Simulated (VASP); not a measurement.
TiAl3, 12 atoms in the cell. The cell holds a slab with vacuum, 12 atoms: a = 3.824 Å, b = 3.824 Å, c = 20.705 Å, α = 90.00°, β = 90.00°, γ = 90.00°. 

- Program: VASP 6.6.1
- Task: single point
- Functional: r2SCAN
- Potentials or basis: VASP PAW PBE potentials, release 64 (Al, Ti_sv)
- Cutoff: 520 eV
- k mesh: 9 × 9 × 1
- Occupations: gaussian, width 0.1 eV
- Spin: no spin polarisation
- Dipole correction: yes
- Further INCAR settings: ALGO = Normal; EDIFF = 1e-06; NBANDS = 44

Potentials or basis: VASP PAW PBE potentials, release 64 (Al, Ti_sv).

Command:

```console
$ cat potpaw_PBE.64/Al/POTCAR potpaw_PBE.64/Ti_sv/POTCAR > POTCAR
$ cp INCAR.step1 INCAR
$ mpirun -np 1 vasp_std > vasp.out
$ cp INCAR.step2 INCAR
$ mpirun -np 1 vasp_std > vasp.out
```

Hardware: 1 thread of Intel(R) Xeon(R) 6975P-C (Granite Rapids), on a shared host.

Question: How long does it take, and how much memory?

Answer: Run time: 12 min on 1 thread of Intel(R) Xeon(R) 6975P-C (Granite Rapids) (shared host), peak memory 0.46 GiB. Counts: k points 15.
